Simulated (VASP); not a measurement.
# K (Im-3m) in VASP: further runs, part 2 of 2

VASP 6.6.1.

**3. Single point, LDA (70.17 Å³/atom)**

This run uses another cell than the first one, of 70.17 Å³/atom.

Contents of INCAR:

```
SYSTEM = K
PREC = Accurate
ENCUT = 520
EDIFF = 1E-6
ISMEAR = 0
SIGMA = 0.1
LREAL = .False.
LASPH = .True.
NELM = 60
ALGO = Fast
ISIF = 2
LWAVE = .False.
LCHARG = .False.
NBANDS = 10
```

Contents of KPOINTS:

```
regular mesh
0
Gamma
  12 12 12
  0 0 0
```

Contents of POSCAR:

```
K
1.0
   -2.5983037752      2.5983037752      2.5983037752
    2.5983037752     -2.5983037752      2.5983037752
    2.5983037752      2.5983037752     -2.5983037752
K
1
Direct
    0.0000000000      0.0000000000      0.0000000000
```

Potentials or basis: VASP PAW LDA potentials, release 64 (K_sv).

On the command line:

```sh
cat potpaw_LDA.64/K_sv/POTCAR > POTCAR
mpirun -np 1 vasp_std > vasp.out
```

OUTCAR:

```text
SYSTEM = K
   PREC = Accurate
   ENCUT = 520
   EDIFF = 1E-6
   ISMEAR = 0
   LREAL = .False.
   LASPH = .True.
   NELM = 60
   ISIF = 2

 ion  position               nearest neighbor table
   1  0.000  0.000  0.000-

  LATTYP: Found a body centered cubic cell.
 ALAT       =     5.1966075504

  Lattice vectors:

 A1 = (  -2.5983037752,   2.5983037752,   2.5983037752)
 A2 = (   2.5983037752,  -2.5983037752,   2.5983037752)
 A3 = (   2.5983037752,   2.5983037752,  -2.5983037752)

Analysis of symmetry for initial positions (statically):
=====================================================================
 Subroutine PRICEL returns:
 Original cell was already a primitive cell.

 Routine SETGRP: Setting up the symmetry group for a
 body centered cubic supercell.

 Subroutine GETGRP returns: Found 48 space group operations
 (whereof 48 operations were pure point group operations)
 out of a pool of 48 trial point group operations.

The static configuration has the point symmetry O_h .

Analysis of symmetry for dynamics (positions and initial velocities):
=====================================================================
 Subroutine PRICEL returns:
 Original cell was already a primitive cell.

 Routine SETGRP: Setting up the symmetry group for a
 body centered cubic supercell.

 Subroutine GETGRP returns: Found 48 space group operations
 (whereof 48 operations were pure point group operations)
 out of a pool of 48 trial point group operations.

The dynamic configuration has the point symmetry O_h .

 Subroutine INISYM returns: Found 48 space group operations
 (whereof 48 operations are pure point group operations),
 and found     1 'primitive' translations

----------------------------------------------------------------------------------------

                                     Primitive cell

  volume of cell :      70.1665

[... 111 lines left out ...]
   GGA     = CA    functional components
   LHFCALC =     F    Hartree Fock is set to
   AEXX    =    0.0000 exact exchange contribution
   IVDW    =     0    specifies the selected vdW correction
   LEPSILON=     F    determine dielectric tensor
   LRPA    =     F    only Hartree local field effects (RPA)
 non-spin polarized calculation
 RMM-DIIS sequential band-by-band and
 Gauss-broadening in eV      SIGMA  =   0.10
  energy-cutoff  :      520.00
  volume of cell :       70.17
 maximum number of plane-waves:      1926
 NGX is ok and might be reduce to    36

 number of electron       8.9999999 magnetization

 Free energy of the ion-electron system (eV)
  ---------------------------------------------------
  ext. energy  EPLUGINS =         0.00000000
  ---------------------------------------------------
  free energy    TOTEN  =        -1.15890049 eV

  energy without entropy =       -1.15405143  energy(sigma->0) =       -1.15647596

 E-fermi :  -0.2193     XC(G=0):  -5.9921

 val. band max:       -0.2392616179   @ k =   0.2500   0.2500   0.0000
 cond. band min:      -0.1748358672   @ k =   0.3333   0.1667   0.0000
 fundamental gap:      0.0644257507
 Fermi energy:        -0.2193121763

 k-point     1 :       0.0000    0.0000    0.0000
  band No.  band energies     occupation
      1     -31.9991      2.00000
      2     -15.6751      2.00000
      3     -15.6751      2.00000
      4     -15.6751      2.00000
      5      -2.4400      2.00000
      6       3.9945      0.00000
      7       3.9945      0.00000
      8       3.9945      0.00000
      9       4.9604      0.00000
     10       4.9604      0.00000
[... 287 lines left out ...]
 k-point    24 :       0.4167    0.0833    0.0833
  band No.  band energies     occupation
      1     -31.9935      2.00000
      2     -15.7525      2.00000
      3     -15.7062      2.00000
      4     -15.6803      2.00000
      5       0.3806      0.00000
      6       0.6295      0.00000
      7       2.5292      0.00000
      8       4.4024      0.00000
      9       5.4809      0.00000
     10       5.5065      0.00000

 [... further k-points ...]

------------------------ aborting loop because EDIFF is reached ----------------------------------------

  FORCE on cell =-STRESS in cart. coord.  units (eV):
  Direction    XX          YY          ZZ          XY          YZ          ZX
  --------------------------------------------------------------------------------------
  -------------------------------------------------------------------------------------
  Total       -0.1528712     -0.1528712     -0.1528712     -0.0000000      0.0000000      0.0000000
  in kB       -3.4906520     -3.4906520     -3.4906520     -0.0000000      0.0000000      0.0000000
  external PRESSURE =      -3.4906520 kB  Pullay stress =       0.0000000 kB

 VOLUME and BASIS-vectors are now :
 -----------------------------------------------------------------------------
  energy-cutoff  :      520.00
  volume of cell :       70.17
      direct lattice vectors                 reciprocal lattice vectors
    -2.598303775  2.598303775  2.598303775     0.000000000  0.192433235  0.192433235
     2.598303775 -2.598303775  2.598303775     0.192433235  0.000000000  0.192433235
     2.598303775  2.598303775 -2.598303775     0.192433235  0.192433235  0.000000000

 POSITION                                       TOTAL-FORCE (eV/Angst)
 -----------------------------------------------------------------------------------
      0.00000      0.00000      0.00000         0.000000     -0.000000      0.000000
 -----------------------------------------------------------------------------------
    total drift:                               -0.000000      0.000000      0.000000

  FREE ENERGIE OF THE ION-ELECTRON SYSTEM (eV)
  ---------------------------------------------------
  free  energy   TOTEN  =        -1.1589004929 eV

  energy  without entropy=       -1.1540514284  energy(sigma->0) =       -1.15647596
```

Wall time 23 s (1 thread of Intel Xeon 8481C, shared host); peak memory 0.19 GiB.

What came out:

```
Free energy            : -1.1589 eV
Pressure               : -0.3 GPa
Band gap on the k mesh : zero (an odd number of electrons rules out a gap without spin polarisation)
```

**4. Single point, LDA (66.30 Å³/atom)**

This run uses another cell than the first one, of 66.30 Å³/atom.

Contents of INCAR:

```
SYSTEM = K
ALGO = Fast ; EDIFF = 1E-6
ENCUT = 520 ; GGA = CA
ISIF = 2 ; ISMEAR = 0
LASPH = .True. ; LCHARG = .False.
LREAL = .False. ; LWAVE = .False.
NBANDS = 10 ; NELM = 60
PREC = Accurate ; SIGMA = 0.1
```

Contents of KPOINTS:

```
k-points
0
Gamma
  12 12 12
  0 0 0
```

Contents of POSCAR:

```
K
1.0
   -2.5497259258      2.5497259258      2.5497259258
    2.5497259258     -2.5497259258      2.5497259258
    2.5497259258      2.5497259258     -2.5497259258
K
1
Direct
    0.0000000000      0.0000000000      0.0000000000
```

On the command line:

```sh
cat potpaw_LDA.64/K_sv/POTCAR > POTCAR
mpirun -np 1 vasp_std > vasp.out
```

Wall time 34 s (1 thread of Intel Xeon 8481C, shared host); peak memory 0.19 GiB.

Results (log left out):

```
Free energy            : -1.1648 eV
Pressure               : -0.2 GPa
Band gap on the k mesh : zero (an odd number of electrons rules out a gap without spin polarisation)
```

Levels at points of the mesh, in eV from the Fermi level:
```
           k point  band 1  band 2  band 3  band 4  band 5  band 6  band 7  band 8
(0.00, 0.00, 0.00)  -31.75  -15.42  -15.42  -15.42   -2.30    4.27    4.27    4.27
(0.50, 0.00, 0.00)  -31.74  -15.52  -15.45  -15.42    0.41    0.80    3.12    4.96
(0.50, 0.50, 0.50)  -31.73  -15.49  -15.49  -15.49    1.63    1.63    3.76    3.76
```

**5. Summary**

```tsv
cell	gap on the mesh (eV)	pressure (GPa)
a = 4.284 Å, angles 109.5°, 1 atom	none	0.3
a = 4.500 Å, angles 109.5°, 1 atom	none	-0.3
a = 4.416 Å, angles 109.5°, 1 atom	none	-0.2
```

Alike in all rows: task single point; level LDA; potentials or basis VASP PAW LDA potentials, release 64 (K_sv); no spin polarisation; k mesh 12 × 12 × 12; cutoff (eV) 520; smearing gaussian 0.1 eV.

Absolute energies hang on the potentials; compare differences alone.

The gap in the log of VASP goes by the Fermi energy; the results here count the filled bands.